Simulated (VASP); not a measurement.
# Co (I4/mmm) in VASP: single point with PBEsol

Aim: the single point of Co with PBEsol.

Everything below comes from runs of VASP 6.6.1. Logs are shortened: lines on timing, memory, paths and dates and some standing lists are left out, and cuts for length are marked.

**1. The cell of the first run**

Symmetry: I4/mmm, No. 139, tetragonal system. The conventional cell has a = 2.845 Å, b = 2.845 Å, c = 2.615 Å, α = 90.00°, β = 90.00°, γ = 90.00°. Within 3.2 Å of Co (site symmetry 4/mmm) lie 14 Co at 2.40 to 2.84 Å.

**2. Single point, PBEsol, collinear spin, ferromagnetic start**

INCAR reads:

```
SYSTEM = Co
PREC = Accurate
ENCUT = 520
EDIFF = 1E-6
ISMEAR = 0
SIGMA = 0.1
LREAL = .False.
LASPH = .True.
NELM = 150
ALGO = Normal
ISIF = 2
LWAVE = .False.
LCHARG = .False.
ISPIN = 2
MAGMOM = 1.98
LORBIT = 11
LMAXMIX = 4
GGA = PS
NBANDS = 14
```

KPOINTS reads:

```
regular mesh
0
Gamma
  22 22 22
  0 0 0
```

POSCAR reads:

```
Co
1.0
   -1.4224004256      1.4224004256      1.3076254468
    1.4224004256     -1.4224004256      1.3076254468
    1.4224004256      1.4224004256     -1.3076254468
Co
1
Direct
    0.0000000000      0.0000000000      0.0000000000
```

Potentials or basis: VASP PAW PBE potentials, release 64 (Co).

Run with:

```bash
cat potpaw_PBE.64/Co/POTCAR > POTCAR
mpirun -np 1 vasp_std > vasp.out
```

OUTCAR:

```text
SYSTEM = Co
   PREC = Accurate
   ENCUT = 520
   EDIFF = 1E-6
   ISMEAR = 0
   LREAL = .False.
   LASPH = .True.
   NELM = 150
   ISIF = 2
   ISPIN = 2
   LORBIT = 11
   GGA = PS

 ion  position               nearest neighbor table
   1  0.000  0.000  0.000-

  LATTYP: Found a body centered tetragonal cell.
 ALAT       =     2.8448008512
 C/A-ratio  =     0.9193089536

  Lattice vectors:

 A1 = (  -1.4224004256,   1.4224004256,   1.3076254468)
 A2 = (   1.4224004256,  -1.4224004256,   1.3076254468)
 A3 = (   1.4224004256,   1.4224004256,  -1.3076254468)

Analysis of symmetry for initial positions (statically):
=====================================================================
 Subroutine PRICEL returns:
 Original cell was already a primitive cell.

 Routine SETGRP: Setting up the symmetry group for a
 body centered tetragonal supercell.

 Subroutine GETGRP returns: Found 16 space group operations
 (whereof 16 operations were pure point group operations)
 out of a pool of 16 trial point group operations.

The static configuration has the point symmetry D_4h.

Analysis of symmetry for dynamics (positions and initial velocities):
=====================================================================
 Subroutine PRICEL returns:
 Original cell was already a primitive cell.

 Routine SETGRP: Setting up the symmetry group for a
 body centered tetragonal supercell.

 Subroutine GETGRP returns: Found 16 space group operations
 (whereof 16 operations were pure point group operations)
 out of a pool of 16 trial point group operations.

The dynamic configuration has the point symmetry D_4h.

Analysis of structural, dynamic, and magnetic symmetry:
=====================================================================
 Subroutine PRICEL returns:
 Original cell was already a primitive cell.

 Routine SETGRP: Setting up the symmetry group for a
 body centered tetragonal supercell.

 Subroutine GETGRP returns: Found 16 space group operations
 (whereof 16 operations were pure point group operations)
 out of a pool of 16 trial point group operations.

The overall configuration has the point symmetry D_4h.

 Subroutine INISYM returns: Found 16 space group operations
 (whereof 16 operations are pure point group operations),
 and found     1 'primitive' translations

----------------------------------------------------------------------------------------

                                     Primitive cell

  volume of cell :      10.5825

  direct lattice vectors                    reciprocal lattice vectors
    -1.422400426  1.422400426  1.307625447     0.000000000  0.351518455  0.382372491
     1.422400426 -1.422400426  1.307625447     0.351518455  0.000000000  0.382372491
     1.422400426  1.422400426 -1.307625447     0.351518455  0.351518455  0.000000000

  length of vectors
     2.399235347  2.399235347  2.399235347     0.519397677  0.519397677  0.497122166

  position of ions in fractional coordinates (direct lattice)
     0.000000000  0.000000000  0.000000000

  ion indices of the primitive-cell ions
   primitive index   ion index
                 1           1

----------------------------------------------------------------------------------------

 KPOINTS: regular mesh

Automatic generation of k-mesh.
 Grid dimensions read from file:
 generate k-points for:   22   22   22

 Generating k-lattice:

  Cartesian coordinates                     Fractional coordinates (reciprocal lattice)
     0.000000000  0.015978112  0.017380568     0.045454545 -0.000000000  0.000000000
     0.015978112  0.000000000  0.017380568    -0.000000000  0.045454545  0.000000000
     0.015978112  0.015978112  0.000000000     0.000000000  0.000000000  0.045454545

  Length of vectors
     0.023608985  0.023608985  0.022596462

  Shift w.r.t. Gamma in fractional coordinates (k-lattice)
     0.000000000  0.000000000  0.000000000

 Subroutine IBZKPT returns following result:
 ===========================================

 Found    834 irreducible k-points:

 Following reciprocal coordinates:
            Coordinates               Weight
  0.000000  0.000000  0.000000      1.000000
  0.045455  0.000000 -0.000000      8.000000
  0.090909  0.000000 -0.000000      8.000000
  0.136364  0.000000 -0.000000      8.000000
  0.181818 -0.000000  0.000000      8.000000
  0.227273  0.000000 -0.000000      8.000000
[... 16 lines left out ...]
  0.500000  0.045455 -0.000000     16.000000
 -0.454545  0.045455  0.000000     16.000000
 [... further k-points ...]
   k-points           NKPTS =    834   k-points in BZ     NKDIM =    834   number of bands    NBANDS=     14
   number of dos      NEDOS =    301   number of ions     NIONS =      1
   total plane-waves  NPLWV =   5832
   dimension x,y,z NGX =    18 NGY =   18 NGZ =   18
   dimension x,y,z NGXF=    36 NGYF=   36 NGZF=   36
   ions per type =               1
   NGX,Y,Z   is equivalent  to a cutoff of  12.47, 12.47, 12.47 a.u.
   NGXF,Y,Z  is equivalent  to a cutoff of  24.94, 24.94, 24.94 a.u.
 SYSTEM =  Co
   PREC   = accura    normal or accurate (medium, high low for compatibility)
   ISTART =      0    job   : 0-new  1-cont  2-samecut
   ICHARG =      2    charge: 1-file 2-atom 10-const
   ISPIN  =      2    spin polarized calculation?
   LNONCOLLINEAR =      F non collinear calculations
   LSORBIT =      F    spin-orbit coupling
   LASPH  =      T    aspherical Exc in radial PAW
   ENCUT  =  520.0 eV  38.22 Ry    6.18 a.u.   4.46  4.46  4.46*2*pi/ulx,y,z
   NELM   =    150;   NELMIN=  2; NELMDL= -5     # of ELM steps
   EDIFF  = 0.1E-05   stopping-criterion for ELM
   LREAL  =      F    real-space projection
   EDIFFG = 0.1E-04   stopping-criterion for IOM
   NSW    =      0    number of steps for IOM
   IBRION =     -1    ionic relax: 0-MD 1-quasi-New 2-CG
   NFREE  =      0    steps in history (QN), initial steepest desc. (CG)
   ISIF   =      2    stress and relaxation
   ISYM   =      2    0-nonsym 1-usesym 2-fastsym
   POTIM  = 0.5000    time-step for ionic-motion
   TEBEG  =    0.0;   TEEND  =   0.0 temperature during run
   PSTRESS=    0.0 pullay stress
   NELECT =       9.0000    total number of electrons
   NUPDOWN=      -1.0000    fix difference up-down
   EMIN   =  10.00;   EMAX   =-10.00  energy-range for DOS
   EFERMI =   0.00;   METHOD = LEGACY
   ISMEAR =     0;   SIGMA  =   0.10  broadening in eV -4-tet -1-fermi 0-gaus
   EFERMI_NEDOS =   21; number of points for ismear=-14 and -15
   IALGO  =     38    algorithm
   IMIX   =      4    mixing-type and parameters
     AMIX     =   0.40;   BMIX     =  1.00
     AMIX_MAG =   1.60;   BMIX_MAG =  1.00
  volume/ion in A,a.u.               =      10.58        71.41
  Fermi-wavevector in a.u.,A,eV,Ry     =   1.551053  2.931065 32.732425  2.405765
  Thomas-Fermi vector in A             =   2.655628
   LORBIT       =     11    0 simple, 1 ext, 2 COOP (PROOUT), +10 PAW based schemes
   GGA     = PS    functional components
   LHFCALC =     F    Hartree Fock is set to
   AEXX    =    0.0000 exact exchange contribution
   IVDW    =     0    specifies the selected vdW correction
   LEPSILON=     F    determine dielectric tensor
   LRPA    =     F    only Hartree local field effects (RPA)
 spin polarized calculation
 Gauss-broadening in eV      SIGMA  =   0.10
  energy-cutoff  :      520.00
  volume of cell :       10.58
 maximum number of plane-waves:       297
 NGX is ok and might be reduce to    18
   NGX =  9   NGY =  9   NGZ =  9

 number of electron       8.9999995 magnetization       1.6971965

 Free energy of the ion-electron system (eV)
  ---------------------------------------------------
  ext. energy  EPLUGINS =         0.00000000
  ---------------------------------------------------
  free energy    TOTEN  =        -7.63192424 eV

  energy without entropy =       -7.62572413  energy(sigma->0) =       -7.62882418

 E-fermi :  10.7421     XC(G=0): -13.7271

 val. band max:       10.7411639003   @ k =  -0.4091   0.5000   0.2273
 cond. band min:      10.7427766929   @ k =  -0.1818  -0.2727   0.1364
 fundamental gap:      0.0016127925
 Fermi energy:        10.7420994458

 spin component 1

 k-point     1 :       0.0000    0.0000    0.0000
  band No.  band energies     occupation
      1       1.2877      1.00000
      2       7.3785      1.00000
      3       7.9024      1.00000
      4       7.9024      1.00000
      5       8.7538      1.00000
      6       9.0221      1.00000
      7      35.5630      0.00000
      8      35.5630      0.00000
      9      37.8455      0.00000
     10      41.1905      0.00000
     11      42.1221      0.00000
     12      42.6723      0.00000
     13      43.2849      0.00000
     14      43.2849      0.00000
[... 375 lines left out ...]
 k-point    24 :      -0.4545    0.0455    0.0000
  band No.  band energies     occupation
      1       5.1374      1.00000
      2       6.5304      1.00000
      3       8.8403      1.00000
      4       9.2274      1.00000
      5       9.7732      1.00000
      6      10.6952      0.74658
      7      19.0962      0.00000
      8      28.5602      0.00000
      9      30.1573      0.00000
     10      34.5956      0.00000
     11      38.3953      0.00000
     12      46.2916      0.00000
     13      46.8678      0.00000
     14      49.7324      0.00000

 [... further k-points ...]

 spin component 2

 k-point     1 :       0.0000    0.0000    0.0000
  band No.  band energies     occupation
      1       1.4052      1.00000
      2       8.8362      1.00000
      3       9.5013      1.00000
      4       9.5013      1.00000
      5      10.6841      0.79393
      6      11.3227      0.00000
      7      35.4658      0.00000
      8      35.4658      0.00000
      9      37.7595      0.00000
     10      41.3757      0.00000
     11      42.5685      0.00000
     12      42.7594      0.00000
     13      44.0267      0.00000
     14      44.0267      0.00000
[... 375 lines left out ...]
 k-point    24 :      -0.4545    0.0455    0.0000
  band No.  band energies     occupation
      1       6.1261      1.00000
      2       7.8949      1.00000
      3      10.1664      1.00000
      4      11.0042      0.00010
      5      11.4948      0.00000
      6      12.1025      0.00000
      7      19.9846      0.00000
      8      28.7238      0.00000
      9      30.5262      0.00000
     10      34.9761      0.00000
     11      38.9158      0.00000
     12      46.4635      0.00000
     13      49.8439      0.00000
     14      50.6649      0.00000

 [... further k-points ...]

------------------------ aborting loop because EDIFF is reached ----------------------------------------

  FORCE on cell =-STRESS in cart. coord.  units (eV):
  Direction    XX          YY          ZZ          XY          YZ          ZX
  --------------------------------------------------------------------------------------
  -------------------------------------------------------------------------------------
  Total       -0.0594123     -0.0594123     -0.0560256      0.0000000      0.0000000      0.0000000
  in kB       -8.9949749     -8.9949749     -8.4822279      0.0000000      0.0000000      0.0000000
  external PRESSURE =      -8.8240592 kB  Pullay stress =       0.0000000 kB

 VOLUME and BASIS-vectors are now :
 -----------------------------------------------------------------------------
  energy-cutoff  :      520.00
  volume of cell :       10.58
      direct lattice vectors                 reciprocal lattice vectors
    -1.422400426  1.422400426  1.307625447     0.000000000  0.351518455  0.382372491
     1.422400426 -1.422400426  1.307625447     0.351518455  0.000000000  0.382372491
     1.422400426  1.422400426 -1.307625447     0.351518455  0.351518455  0.000000000

 POSITION                                       TOTAL-FORCE (eV/Angst)
 -----------------------------------------------------------------------------------
      0.00000      0.00000      0.00000        -0.000000      0.000000      0.000000
 -----------------------------------------------------------------------------------
    total drift:                                0.000000      0.000000      0.000000

  FREE ENERGIE OF THE ION-ELECTRON SYSTEM (eV)
  ---------------------------------------------------
  free  energy   TOTEN  =        -7.6319242356 eV

  energy  without entropy=       -7.6257241254  energy(sigma->0) =       -7.62882418

 total charge

# of ion       s       p       d       tot
------------------------------------------
    1        0.501   0.555   7.262   8.318

 magnetization (x)

# of ion       s       p       d       tot
------------------------------------------
    1       -0.005  -0.042   1.753   1.705
```

It took 4 min on 1 thread of Intel Xeon Platinum 8375C at 2.90GHz (Ice Lake), shared host; peak memory 0.28 GiB.

Results:

```
Free energy                                           : -7.6319 eV
Pressure                                              : -0.9 GPa
Net moment                                            : 1.70 μB per cell
Site moments                                          : Co +1.71 μB
Valence electrons inside the program's atomic spheres : Co 8.32
```

Caveat: the PAW data sets were made with another functional, which shifts forces and pressure a little.
